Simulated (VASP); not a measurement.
A run of VASP 6.6.1 is set up as follows.

The input POSCAR:

```
AlGa14P16
1.0
   -5.4516250000      5.4516250000     -5.4516250000
    5.4516250000      5.4516250000      5.4516250000
    5.4516250000     -5.4516250000     -5.4516250000
Al Ga P
1 14 16
Direct
    0.2534119400      0.4898631700      0.2537696100
   -0.0010052400      0.2345230200      0.7458972100
   -0.0006197000      0.4965918600      0.4991216300
   -0.0016970700      0.7429017300      0.2364252800
    0.2368877300     -0.0041715800      0.7450048300
    0.2518552900      0.2502877900      0.4915433300
    0.2363209200      0.7426756500     -0.0012619700
    0.4985073400     -0.0031171800      0.4987263700
    0.4911880200      0.2504957800      0.2519545500
    0.4989646800      0.4965728600     -0.0003171800
    0.5071750400      0.7576160700      0.7606857300
    0.7445048500     -0.0042645500      0.2371616300
    0.7460218500      0.2343854200     -0.0005984000
    0.7602422100      0.5037074200      0.7606920900
    0.7606258400      0.7575200200      0.5077373900
   -0.0007250700     -0.0037528200      0.7683793200
   -0.0021355700      0.2453715700      0.4964528600
    0.0006586400      0.4943611000      0.2484702000
   -0.0024367200      0.7652960500     -0.0023361500
    0.2476902600     -0.0038164300      0.4963019600
    0.2336561900      0.2331310800      0.2340030600
    0.2482309500      0.4941155800      0.0009349800
    0.2475063600      0.7469789900      0.7496389000
    0.4959401300     -0.0035974800      0.2479801700
    0.4964969600      0.2453684200     -0.0019010200
    0.5013203400      0.4982872100      0.7513179900
    0.5001248200      0.7477982100      0.5003284100
    0.7680057600     -0.0041692800     -0.0004882100
    0.7492631600      0.2440646800      0.7495448900
    0.7510334100      0.4981292600      0.5017260100
    0.7493323700      0.7470044300      0.2479924900
```

Contents of INCAR.step1:

```
PREC = Accurate
ENCUT = 440
EDIFF = 1E-5
ISMEAR = -1
SIGMA = 0.01
LREAL = Auto
LASPH = True
NELM = 120
ALGO = Normal
ISIF = 2
LWAVE = True
LCHARG = False
NBANDS = 154
GGA = PE
NELECT = 268.0
GGA_COMPAT = False
```

The input INCAR.step2:

```
PREC = Accurate
ENCUT = 440
EDIFF = 1E-6
ISMEAR = -1
SIGMA = 0.01
LREAL = Auto
LASPH = True
NELM = 120
ALGO = Normal
ISIF = 2
LWAVE = False
LCHARG = False
METAGGA = R2SCAN
LHFCALC = True
AEXX = 0.1
LMIXTAU = True
PRECFOCK = Fast
NBANDS = 154
ISTART = 1
NELECT = 268.0
GGA_COMPAT = False
```

Contents of KPOINTS:

```
Automatic mesh
0
Gamma
  1 1 1
```

Potentials or basis: VASP PAW PBE potentials, release 64 (Al, Ga_d, P).

Command:

```bash
$ cat potpaw_PBE.64/Al/POTCAR potpaw_PBE.64/Ga_d/POTCAR potpaw_PBE.64/P/POTCAR > POTCAR
$ cp INCAR.step1 INCAR
$ mpirun -np 1 vasp_gam > vasp.out
$ cp INCAR.step2 INCAR
$ mpirun -np 1 vasp_gam > vasp.out
```

Q: Estimate the largest force.

A: 0.377 eV/Å.

Forces in eV/Å, atoms in the order of the input:
```
Al  -0.048 -0.044  0.025
Ga  -0.003 -0.046 -0.032
Ga  -0.006 -0.007  0.005
Ga   0.011  0.027  0.035
Ga   0.051 -0.032  0.004
Ga  -0.055  0.015  0.054
Ga   0.026  0.015  0.042
Ga  -0.016 -0.021 -0.016
Ga   0.013 -0.057  0.047
Ga  -0.004 -0.007  0.005
Ga  -0.002  0.050 -0.039
Ga  -0.030  0.050  0.002
Ga  -0.045 -0.005 -0.027
Ga   0.045  0.050 -0.006
Ga   0.055 -0.001 -0.037
P   -0.223  0.219  0.202
P    0.017 -0.002 -0.024
P    0.051 -0.021  0.034
P   -0.215 -0.219 -0.219
P    0.012 -0.004 -0.007
P    0.159  0.162 -0.240
P   -0.021  0.052  0.034
P   -0.009 -0.009 -0.008
P   -0.009  0.011 -0.008
P    0.000  0.016 -0.021
P    0.007 -0.019  0.006
P    0.031  0.032 -0.029
P    0.221 -0.221  0.204
P    0.016  0.014  0.007
P   -0.019  0.010  0.011
P   -0.012 -0.007 -0.004
```

Caveat: the k points lie up to 0.81 Å⁻¹ apart; the cell carries a net charge on a neutralising background, which shifts energy and pressure; the PAW data sets were made with another functional, which shifts forces and pressure a little.

Cost: the r2SCANh single point behind this (31 atoms in its input) took 20 min (wall time) on one MPI rank of AMD EPYC 7R43 (Zen 3). The host was shared with other jobs.
